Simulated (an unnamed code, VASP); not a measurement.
Two plane-wave programs on Mo

```xyz
1
Lattice="-1.5555 1.5555 1.5555 1.5555 -1.5555 1.5555 1.5555 1.5555 -1.5555" Properties=species:S:1:pos:R:3 pbc="T T T"
Mo    0.0000    0.0000    0.0000
```

Alike in both runs: functional LDA; k mesh 16 × 16 × 16; occupations gaussian, width 0.1 eV; no spin polarisation.

The unnamed code relaxed the structure, and its values are those at the end. VASP's run is a single point on that final structure, the one shown.

|  | VASP | unnamed code |
| --- | --- | --- |
| version | VASP 6.6.1 | unnamed code |
| potentials or method | VASP PAW LDA potentials, release 64 (Mo_sv), cutoff 520 eV | scalar-relativistic, plane waves, PAW |
| valence electrons in the cell | 14 | 14 |

VASP gave:

| Quantity | Value |
| --- | --- |
| gap on the k mesh at the Fermi level (eV) | none |
| pressure (GPa) | 1.2 |

**Question.** Which values does the unnamed code return?

**Answer.** gap on the k mesh at the Fermi level (eV): none; pressure (GPa): 0.0.

LDA's correlation is that of Perdew and Zunger in VASP and of Perdew and Wang (1992) in the unnamed code. A gap of «none» marks a metal or a gap that the smearing closes.

Time and hardware:

- unnamed code: 6.2 s of wall time on 3 threads of an Intel Xeon at 2.6 GHz (Ice Lake), started by `dft run input.yaml --threads 3 --pin off --max-ram 6144MiB --backend cpu --events-out ev --progress --plain --runs-dir out`.

Each time is that of a single run on a shared host, so it is rough. The unnamed code's time covers its whole relaxation, of 4 steps. The unnamed code was a development build.
